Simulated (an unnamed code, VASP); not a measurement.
# LiBr in VASP and in the unnamed code

The input INCAR:

```
ALGO = Normal
EDIFF = 1E-6
ENCUT = 750
GGA_COMPAT = F
ISIF = 2
ISMEAR = -1
LASPH = T
LCHARG = T
LELF = T
LREAL = F
LVHAR = T
LWAVE = F
NBANDS = 12
NELM = 120
PREC = Accurate
SIGMA = 0.05
```

KPOINTS

```
k-points
0
Gamma
  8 8 8
```

The input POSCAR:

```
LiBr
1.0
    0.0000000000      2.6944985299      2.6944985299
    2.6944985299      0.0000000000      2.6944985299
    2.6944985299      2.6944985299      0.0000000000
Br Li
1 1
Direct
    0.5000000000      0.5000000000      0.5000000000
    0.0000000000      0.0000000000      0.0000000000
```

Contents of input.yaml:

```yaml
crystal:
  lattice:
    - [0.0, 2.6944985299, 2.6944985299]
    - [2.6944985299, 0.0, 2.6944985299]
    - [2.6944985299, 2.6944985299, 0.0]
  atoms:
    - { symbol: Br, position: [0.5, 0.5, 0.5] }
    - { symbol: Li, position: [0.0, 0.0, 0.0] }
hamiltonian:
  xc: lda
  pseudopotentials: { kind: paw }
kpoints:
  mp_grid: { grid: [8, 8, 8] }
scf:
  occupations: { method: fermi_dirac, width: 0.05 }
output:
  forces: true
  stress: true
  eigenvalues: true
```

Alike in both runs: task single point; functional LDA; k mesh 8 × 8 × 8; occupations fermi-dirac, width 0.05 eV; no spin polarisation.

```csv
,VASP,unnamed code
version,VASP 6.6.1,unnamed code
potentials or method,"VASP PAW LDA potentials, release 64 (Br, Li_sv)",unnamed-code PAW
plane-wave cutoff (eV),750,420
valence electrons in the cell,10,10
```

|  | VASP | unnamed code | unnamed code less VASP |
| --- | --- | --- | --- |
| gap on the k mesh at the Fermi level (eV) | 4.94 | 4.93 | -0.017 |
| least direct gap on the mesh (eV) | 4.94 | 4.93 | -0.017 |
| pressure (GPa) | -1.4 | -1.3 | +0.02 |

LDA's correlation is that of Perdew and Zunger in VASP and of Perdew and Wang (1992) in the unnamed code.

Run times:

|  | VASP | unnamed code |
| --- | --- | --- |
| wall time | not given | 0.43 s |
| run on | 1 core | 2 threads |
| processor | Intel Xeon 8259CL | Arm Neoverse V2 |
| launch command | `mpirun -np 1 vasp_std > vasp.out` | `dft run input.yaml --threads 2 --pin off --max-ram 5632MiB --backend cpu --events-out ev --progress --plain --runs-dir out` |

Each run was timed once on a shared host, so it is rough. A run may also have computed things that aren't shown. The unnamed code was a development build.
